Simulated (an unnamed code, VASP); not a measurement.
NaGa: VASP beside the unnamed code

The input INCAR:

```
  PREC = Accurate
  ENCUT = 500
  EDIFF = 1E-6
  ISMEAR = -1
  SIGMA = 0.1
  LREAL = F
  LASPH = T
  NELM = 120
  ALGO = Normal
  ISIF = 2
  LWAVE = F
  LCHARG = T
  GGA = B5
  ALDAX = 1.0
  AGGAX = 1.0
  AGGAC = 1.0
  ALDAC = 0.0
  LELF = T
  LVHAR = T
  NBANDS = 28
  GGA_COMPAT = F
```

Contents of KPOINTS:

```
Automatic mesh
0
Gamma
  5 5 5
```

Contents of POSCAR:

```
NaGa
1.0
    2.9172500000     -4.2979200000      0.0000000000
    2.9172500000      4.2979200000      0.0000000000
    0.0000000000      0.0000000000      4.4988100000
Na Ga
2 2
Direct
    0.6745800000      0.3254200000      0.2500000000
    0.3254200000      0.6745800000      0.7500000000
    0.0526200000      0.9473800000      0.2500000000
    0.9473800000      0.0526200000      0.7500000000
```

Input for the unnamed code:

```yaml
crystal:
  lattice:
    - [2.91725, -4.29792, 0.0]
    - [2.91725, 4.29792, 0.0]
    - [0.0, 0.0, 4.49881]
  atoms:
    - { symbol: Na, position: [0.67458, 0.32542, 0.25] }
    - { symbol: Na, position: [0.32542, 0.67458, 0.75] }
    - { symbol: Ga, position: [0.05262, 0.94738, 0.25] }
    - { symbol: Ga, position: [0.94738, 0.05262, 0.75] }
kpoints:
  mp_grid:
    grid: [5, 5, 5]
    shift: [0.0, 0.0, 0.0]
hamiltonian:
  xc: blyp
scf:
  occupations:
    method: fermi_dirac
    width: 0.1
output:
  forces: true
  stress: true
```

Alike in both runs: task single point; functional BLYP; k mesh 5 × 5 × 5; occupations fermi-dirac, width 0.1 eV; no spin polarisation.

```csv
,VASP,unnamed code
version,VASP 6.6.1,unnamed code
potentials or method,"VASP PAW PBE potentials, release 64 (Na_pv, Ga_d), cutoff 500 eV","plane waves, PAW"
valence electrons in the cell,40,44
```

|  | VASP | unnamed code | unnamed code less VASP |
| --- | --- | --- | --- |
| pressure (GPa) | 1.0 | 1.0 | -0.02 |
| traceless stress, the component that is largest in VASP (GPa) | 0.86 | 0.80 | -0.063 |
| rms of the force components (eV/Å) | 0.095 | 0.090 | -0.0046 |

VASP's potentials were made for PBE, not for BLYP. Atom by atom the forces differ by 0.005 eV/Å (rms over components). VASP's potentials hold 40 valence electrons a cell and the unnamed code's 44, so a difference there can come from the potentials and not from the codes.
